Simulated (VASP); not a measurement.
# Ti12H (a cell with a defect) in VASP: single point with PBE+D3(BJ)

Aim: the single point of Ti12H (a cell with a defect) with PBE+D3(BJ).

Program: VASP 6.6.1. These are calculated values, not measurements. Logs are shortened: lines on timing, memory, paths and dates and some standing lists are left out, and cuts for length are marked.

## Step 1: The cell of the first run

The cell holds a defect, 13 atoms: a = 5.900 Å, b = 8.850 Å, c = 4.685 Å, α = 90.00°, β = 90.00°, γ = 120.00°.

## Step 2: Single point, PBE+D3(BJ)

INCAR

```
SYSTEM = Ti12H
ALGO     = Normal         ! electronic algorithm
EDIFF    = 1E-7           ! SCF threshold, eV
ENCUT    = 520            ! plane-wave cutoff, eV
GGA      = PE             ! functional
ISIF     = 2              ! what is computed and relaxed
ISMEAR   = 0              ! smearing method
IVDW     = 12             ! dispersion correction
LASPH    = .True.         ! aspherical terms in the spheres
LCHARG   = .True.         ! write CHGCAR
LELF     = .True.         ! ELF
LREAL    = .False.        ! projectors in reciprocal space
LVHAR    = .True.       
LWAVE    = .False.        ! write WAVECAR
NBANDS   = 84             ! bands
NELM     = 80             ! most SCF steps
PREC     = Accurate       ! precision mode
SIGMA    = 0.1            ! smearing width, eV
```

KPOINTS

```
k-points
0
Gamma
  3 2 4
  0 0 0
```

POSCAR

```
Ti12H
1.0
    5.9000000000      0.0000000000      0.0000000000
   -4.4250000000      7.6643250000      0.0000000000
    0.0000000000      0.0000000000      4.6846000000
Ti H
12 1
Direct
   -0.0037769218      0.0002490761      0.0052535969
    0.1859602058      0.2404296530      0.5021878069
   -0.0003544396      0.3338263970     -0.0019559834
    0.1607910844      0.5529203159      0.4980882039
    0.0032249834      0.6680699214     -0.0019963284
    0.1712295696      0.8829248499      0.5021434061
    0.4950856120     -0.0027737602     -0.0013072621
    0.6688235689      0.2206339110      0.4979120949
    0.5077122296      0.3371044417     -0.0014827306
    0.6739953172      0.5592559032      0.4977332109
    0.4939047044      0.6619870634     -0.0027511420
    0.6458182280      0.8797318746      0.5022813047
   -0.0002905836      0.0046927812      0.4707394441
```

Potentials or basis: VASP PAW PBE potentials, release 64 (Ti_sv, H).

The run is started by

```sh
cat potpaw_PBE.64/Ti_sv/POTCAR potpaw_PBE.64/H/POTCAR > POTCAR
mpirun -np 1 vasp_std > vasp.out
```

OUTCAR:

```text
SYSTEM = Ti12H
   EDIFF = 1E-7
   ENCUT = 520
   GGA = PE
   ISIF = 2
   ISMEAR = 0
   IVDW = 12
   LASPH = .True.
   LREAL = .False.
   NELM = 80
   PREC = Accurate
 IVDW          = 12

 ion  position               nearest neighbor table
   1  0.996  0.000  0.005-
   2  0.186  0.240  0.502-  13 1.81   4 2.84   9 2.85  10 2.85   3 2.86   9 2.88   3 2.89
   3  1.000  0.334  0.998-   2 2.86   4 2.88   4 2.88   8 2.89   8 2.89   2 2.89  11 2.91   9 2.92

   4  0.161  0.553  0.498-   2 2.84  12 2.88   3 2.88   3 2.88   5 2.89   5 2.89   6 2.89  11 2.89
                            11 2.90  10 2.90
   5  0.003  0.668  0.998-   6 2.85   6 2.88  10 2.88  10 2.88   4 2.89   4 2.89   7 2.91
   6  0.171  0.883  0.502-  13 1.82  12 2.81   5 2.85   7 2.86   5 2.88   7 2.88   4 2.89  10 2.90

   7  0.495  0.997  0.999-   6 2.86  12 2.86   6 2.88  12 2.89   8 2.90   8 2.90   5 2.91
   8  0.669  0.221  0.498-   3 2.89   3 2.89   7 2.90   9 2.90   7 2.90   9 2.91
   9  0.508  0.337  0.999-   2 2.85   2 2.88  10 2.89  10 2.90   8 2.90   8 2.91  11 2.92   3 2.92

  10  0.674  0.559  0.498-   2 2.85   5 2.88   5 2.88   9 2.89  11 2.90   9 2.90   6 2.90   4 2.90
                            11 2.90
  11  0.494  0.662  0.997-  12 2.86   4 2.89  12 2.90  10 2.90   4 2.90  10 2.90   3 2.91   9 2.92

  12  0.646  0.880  0.502-  13 1.82   6 2.81  11 2.86   7 2.86   4 2.88   7 2.89  11 2.90
  13  1.000  0.005  0.471-   2 1.81  12 1.82   6 1.82

  LATTYP: Found a simple monoclinic cell.
 ALAT       =     5.9000000000
 B/A-ratio  =     0.7940000000
 C/A-ratio  =     1.3228756849
 COS(beta)  =    -0.1889822323

  Lattice vectors:

 A1 = (   5.9000000000,   0.0000000000,   0.0000000000)
 A2 = (   0.0000000000,   0.0000000000,   4.6846000000)
 A3 = (  -1.4750000000,  -7.6643250000,   0.0000000000)

Analysis of symmetry for initial positions (statically):
=====================================================================
 Subroutine PRICEL returns:
 Original cell was already a primitive cell.

 Routine SETGRP: Setting up the symmetry group for a
 simple monoclinic supercell.

 Subroutine GETGRP returns: Found  1 space group operations
 (whereof  1 operations were pure point group operations)
 out of a pool of  4 trial point group operations.

The static configuration has the point symmetry C_1 .

Analysis of symmetry for dynamics (positions and initial velocities):
=====================================================================
 Subroutine PRICEL returns:
 Original cell was already a primitive cell.

 Routine SETGRP: Setting up the symmetry group for a
 simple monoclinic supercell.

 Subroutine GETGRP returns: Found  1 space group operations
 (whereof  1 operations were pure point group operations)
 out of a pool of  4 trial point group operations.

The dynamic configuration has the point symmetry C_1 .

 Subroutine INISYM returns: Found  1 space group operations
 (whereof  1 operations are pure point group operations),
 and found     1 'primitive' translations

----------------------------------------------------------------------------------------

                                     Primitive cell

  volume of cell :     211.8354

  direct lattice vectors                    reciprocal lattice vectors
     5.900000000  0.000000000  0.000000000     0.169491525  0.097855976  0.000000000
    -4.425000000  7.664325000  0.000000000     0.000000000  0.130474634  0.000000000
     0.000000000  0.000000000  4.684600000     0.000000000  0.000000000  0.213465397

  length of vectors
     5.900000000  8.850000153  4.684600000     0.195711955  0.130474634  0.213465397

  position of ions in fractional coordinates (direct lattice)
     0.996223078  0.000249076  0.005253597
     0.185960206  0.240429653  0.502187807
     0.999645560  0.333826397  0.998044017
     0.160791084  0.552920316  0.498088204
     0.003224983  0.668069921  0.998003672
     0.171229570  0.882924850  0.502143406
[... 57 lines left out ...]
|        The reciprocal lattice is simple monoclinic,                         |
|        whereas your k-lattice is hexagonal.                                 |
|                                                                             |
|     Results are often still useful ...                                      |
|                                                                             |
 -----------------------------------------------------------------------------

 Subroutine IBZKPT returns following result:
 ===========================================

 Found     14 irreducible k-points:

 Following reciprocal coordinates:
            Coordinates               Weight
  0.000000  0.000000  0.000000      1.000000
  0.333333 -0.000000  0.000000      2.000000
  0.000000  0.500000  0.000000      1.000000
  0.333333  0.500000  0.000000      2.000000
  0.000000  0.000000  0.250000      2.000000
  0.333333 -0.000000  0.250000      2.000000
 -0.333333  0.000000  0.250000      2.000000
  0.000000  0.500000  0.250000      2.000000
  0.333333  0.500000  0.250000      2.000000
 -0.333333  0.500000  0.250000      2.000000
  0.000000  0.000000  0.500000      1.000000
  0.333333 -0.000000  0.500000      2.000000
  0.000000  0.500000  0.500000      1.000000
  0.333333  0.500000  0.500000      2.000000
   k-points           NKPTS =     14   k-points in BZ     NKDIM =     14   number of bands    NBANDS=     84
   number of dos      NEDOS =    301   number of ions     NIONS =     13
   total plane-waves  NPLWV = 120960
   dimension x,y,z NGX =    48 NGY =   70 NGZ =   36
   dimension x,y,z NGXF=    96 NGYF=  140 NGZF=   72
   ions per type =              12   1
   NGX,Y,Z   is equivalent  to a cutoff of  13.53, 13.15, 12.78 a.u.
   NGXF,Y,Z  is equivalent  to a cutoff of  27.05, 26.30, 25.55 a.u.
 SYSTEM =  Ti12H
   PREC   = accura    normal or accurate (medium, high low for compatibility)
   ISTART =      0    job   : 0-new  1-cont  2-samecut
   ICHARG =      2    charge: 1-file 2-atom 10-const
   ISPIN  =      1    spin polarized calculation?
   LNONCOLLINEAR =      F non collinear calculations
   LSORBIT =      F    spin-orbit coupling
   LASPH  =      T    aspherical Exc in radial PAW
   ENCUT  =  520.0 eV  38.22 Ry    6.18 a.u.  10.97 16.46  8.71*2*pi/ulx,y,z
   NELM   =     80;   NELMIN=  2; NELMDL= -5     # of ELM steps
   EDIFF  = 0.1E-06   stopping-criterion for ELM
   LREAL  =      F    real-space projection
   EDIFFG = 0.1E-05   stopping-criterion for IOM
   NSW    =      0    number of steps for IOM
   IBRION =     -1    ionic relax: 0-MD 1-quasi-New 2-CG
   NFREE  =      0    steps in history (QN), initial steepest desc. (CG)
   ISIF   =      2    stress and relaxation
   ISYM   =      2    0-nonsym 1-usesym 2-fastsym
   POTIM  = 0.5000    time-step for ionic-motion
   TEBEG  =    0.0;   TEEND  =   0.0 temperature during run
   PSTRESS=    0.0 pullay stress
   NELECT =     145.0000    total number of electrons
   NUPDOWN=      -1.0000    fix difference up-down
   EMIN   =  10.00;   EMAX   =-10.00  energy-range for DOS
   EFERMI =   0.00;   METHOD = LEGACY
   ISMEAR =     0;   SIGMA  =   0.10  broadening in eV -4-tet -1-fermi 0-gaus
   EFERMI_NEDOS =   21; number of points for ismear=-14 and -15
   IALGO  =     38    algorithm
   IMIX   =      4    mixing-type and parameters
     AMIX     =   0.40;   BMIX     =  1.00
     AMIX_MAG =   1.60;   BMIX_MAG =  1.00
  volume/ion in A,a.u.               =      16.30       109.96
  Fermi-wavevector in a.u.,A,eV,Ry     =   1.442773  2.726446 28.321806  2.081594
  Thomas-Fermi vector in A             =   2.561256
   LORBIT       =      0    0 simple, 1 ext, 2 COOP (PROOUT), +10 PAW based schemes
   GGA     = PE    functional components
   LHFCALC =     F    Hartree Fock is set to
   AEXX    =    0.0000 exact exchange contribution
   IVDW    =    12    specifies the selected vdW correction
   LEPSILON=     F    determine dielectric tensor
   LRPA    =     F    only Hartree local field effects (RPA)
 non-spin polarized calculation
 Gauss-broadening in eV      SIGMA  =   0.10
  energy-cutoff  :      520.00
  volume of cell :      211.84
 maximum number of plane-waves:      5706
 NGX is ok and might be reduce to    48

 number of electron     145.0000003 magnetization

 Free energy of the ion-electron system (eV)
  ---------------------------------------------------
  ext. energy  EPLUGINS =         0.00000000
  ---------------------------------------------------
  free energy    TOTEN  =       -97.60667012 eV

  energy without entropy =      -97.49104474  energy(sigma->0) =      -97.54885743

 E-fermi :   8.2847     XC(G=0): -11.4691

 val. band max:        8.2842246777   @ k =   0.0000   0.0000   0.2500
 cond. band min:       8.2915857578   @ k =   0.0000   0.5000   0.0000
 fundamental gap:      0.0073610801
 Fermi energy:         8.2847019076

 k-point     1 :       0.0000    0.0000    0.0000
  band No.  band energies     occupation
      1     -48.7453      2.00000
      2     -48.6091      2.00000
      3     -48.5545      2.00000
      4     -48.5382      2.00000
      5     -48.5123      2.00000
      6     -48.5036      2.00000
[... 1207 lines left out ...]
     83       8.7332      0.00000
     84       8.7431      0.00000

------------------------ aborting loop because EDIFF is reached ----------------------------------------

 Edisp (eV)   -7.28779

 E8    (eV) :    -3.4286

  FORCE on cell =-STRESS in cart. coord.  units (eV):
  Direction    XX          YY          ZZ          XY          YZ          ZX
  --------------------------------------------------------------------------------------
  -------------------------------------------------------------------------------------
  Total      -7.04186    -7.41343    -8.78246     0.37697    -0.00025    -0.01647
  in kB     -53.25977   -56.07013   -66.42448     2.85117    -0.00187    -0.12459
  external pressure =      -58.58 kB  Pullay stress =        0.00 kB

 VOLUME and BASIS-vectors are now :
 -----------------------------------------------------------------------------
  energy-cutoff  :      520.00
  volume of cell :      211.84
      direct lattice vectors                 reciprocal lattice vectors
     5.900000000  0.000000000  0.000000000     0.169491525  0.097855976  0.000000000
    -4.425000000  7.664325000  0.000000000     0.000000000  0.130474634  0.000000000
     0.000000000  0.000000000  4.684600000     0.000000000  0.000000000  0.213465397

 POSITION                                       TOTAL-FORCE (eV/Angst)
 -----------------------------------------------------------------------------------
      5.87661      0.00191      0.02461         0.000621     -0.001385      0.080939
      0.03326      1.84273      2.35255        -0.006381      0.013649      0.049853
      4.42073      2.55855      4.67544        -0.002406     -0.000541      0.009471
     -1.49800      4.23776      2.33334        -0.003210     -0.004598      0.006991
     -2.93718      5.12031      4.67525         0.000845     -0.001060      0.006553
     -2.89669      6.76702      2.35234        -0.001158      0.006847      0.042121
     -1.49172      7.64307      4.67848         0.000385     -0.001382      0.010321
      2.96975      1.69101      2.33252        -0.002308      0.003630     -0.001911
      1.50382      2.58368      4.67765         0.006420      0.003627      0.009454
      1.50186      4.28632      2.33168        -0.002137     -0.000757     -0.001001
     -0.01525      5.07368      4.67171         0.002482     -0.002766     -0.005263
     -0.08249      6.74255      2.35299        -0.009480      0.001032      0.051066
      5.87752      0.03597      2.20523         0.016329     -0.016298     -0.258594
 -----------------------------------------------------------------------------------
    total drift:                                0.000148     -0.000106     -0.000347

  FREE ENERGIE OF THE ION-ELECTRON SYSTEM (eV)
  ---------------------------------------------------
  free  energy   TOTEN  =      -104.8944613732 eV

  energy  without entropy=     -104.7788359932  energy(sigma->0) =     -104.83664868
```

Wall time 5 min (1 thread of Intel Xeon 6975P-C (Granite Rapids), shared host); peak memory 0.44 GiB.

What came out:

```
Free energy                : -104.8945 eV
Pressure                   : -5.9 GPa
Largest force              : 0.260 eV/Å
Band gap on the k mesh     : zero (an odd number of electrons rules out a gap without spin polarisation)
Dispersion energy per atom : -0.561 eV
```

Forces on the atoms (eV/Å):
```
Ti   0.001 -0.001  0.081
Ti  -0.006  0.014  0.050
Ti  -0.002 -0.001  0.009
Ti  -0.003 -0.005  0.007
Ti   0.001 -0.001  0.007
Ti  -0.001  0.007  0.042
Ti   0.000 -0.001  0.010
Ti  -0.002  0.004 -0.002
Ti   0.006  0.004  0.009
Ti  -0.002 -0.001 -0.001
Ti   0.002 -0.003 -0.005
Ti  -0.009  0.001  0.051
H    0.016 -0.016 -0.259
```

Stress tensor (GPa, compression positive):
```
-5.33  0.29 -0.01
 0.29 -5.61  0.00
-0.01  0.00 -6.64
```

Caveat: the k points lie up to 0.41 Å⁻¹ apart, too coarse for converged energies and pressures of a metal.
